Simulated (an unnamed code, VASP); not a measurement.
# LiH in VASP and in the unnamed code

Contents of POSCAR:

```
LiH
1.0
    3.0875815400      0.0000000000      0.0000000000
   -1.5437907700      2.6739240499      0.0000000000
    0.0000000000      0.0000000000     24.6000000000
Li H
1 1
Direct
    0.3333333333      0.6666666667      0.3333333333
    0.6666666667      0.3333333333      0.3333333333
```

Contents of INCAR.step1:

```
  ALGO = Normal
  DIPOL = 0.5 0.5 0.333
  EDIFF = 1E-5
  ENCUT = 650
  GGA = PE
  GGA_COMPAT = False
  IDIPOL = 3
  ISIF = 2
  ISMEAR = 0
  LASPH = True
  LDIPOL = True
  LREAL = False
  LWAVE = True
  NBANDS = 9
  NELM = 120
  NELMDL = -8
  PREC = Accurate
  SIGMA = 0.01
```

File INCAR.step2:

```
  ALGO = Normal
  DIPOL = 0.5 0.5 0.333
  EDIFF = 1E-6
  ENCUT = 650
  GGA = PE
  GGA_COMPAT = False
  HFSCREEN = 0.2079
  IDIPOL = 3
  ISIF = 2
  ISMEAR = 0
  ISTART = 1
  LASPH = True
  LCHARG = True
  LDIPOL = True
  LELF = True
  LHFCALC = True
  LREAL = False
  LVACPOTAV = True
  LVHAR = True
  LWAVE = False
  NBANDS = 9
  NELM = 120
  PREC = Accurate
  PRECFOCK = Normal
  SIGMA = 0.01
```

Contents of KPOINTS:

```
k-points
0
Gamma
  6 6 1
```

Input for the unnamed code:

```yaml
crystal:
  lattice:
    - [3.08758154, 0.0, 0.0]
    - [-1.54379077, 2.6739240499, 0.0]
    - [0.0, 0.0, 24.6]
  atoms:
    - { symbol: Li, position: [0.3333333333, 0.6666666667, 0.3333333333] }
    - { symbol: H, position: [0.6666666667, 0.3333333333, 0.3333333333] }
  periodic: [true, true, false]
kpoints:
  mp_grid: { grid: [6, 6, 1] }
  band_path:
    path: [[0.0, 0.0, 0.0], [0.5, 0.0, 0.0], [0.3333333333, 0.3333333333, 0.0]]
    npoints: 1
hamiltonian:
  xc: hse06
scf:
  occupations: { method: fixed }
  n_extra_bands: 4
output:
  forces: true
  stress: true
  eigenvalues: true
  write_density: true
  write_potential: true
  elf: true
  volumetric_format: npy
```

Alike in both runs: task single point; functional HSE06; k mesh 6 × 6 × 1; no spin polarisation.

```csv
,VASP,unnamed code
version,VASP 6.6.1,unnamed code
potentials or method,"VASP PAW PBE potentials, release 64 (Li_sv, H)","plane waves, PAW"
plane-wave cutoff (eV),650,420
occupations,"gaussian, width 0.01 eV",fixed
valence electrons in the cell,4,4
```

The unnamed code gave:

| Item | Value |
| --- | --- |
| gap on the k mesh at the Fermi level (eV) | 4.49 |

Question: Which values does VASP return?

Answer: gap on the k mesh at the Fermi level (eV): 4.48.

The unnamed code's warnings: stress exchange threshold loose, stress scf threshold loose.

Run times:

|  | VASP | unnamed code |
| --- | --- | --- |
| wall time | not given | 7.3 s |
| run on | 1 core | 2 threads |
| processor | Intel Xeon 8259CL | AMD EPYC 7R13 (Zen 3) |
| GPUs | none | 1 NVIDIA H100 GPU |
| launch command | `mpirun -np 1 vasp_std > vasp.out` | not recorded |

Each time is that of a single run on a host shared with other jobs, which can slow it. A time includes anything else that the run computed. The unnamed code was a development build. These times show the scale of the cost.
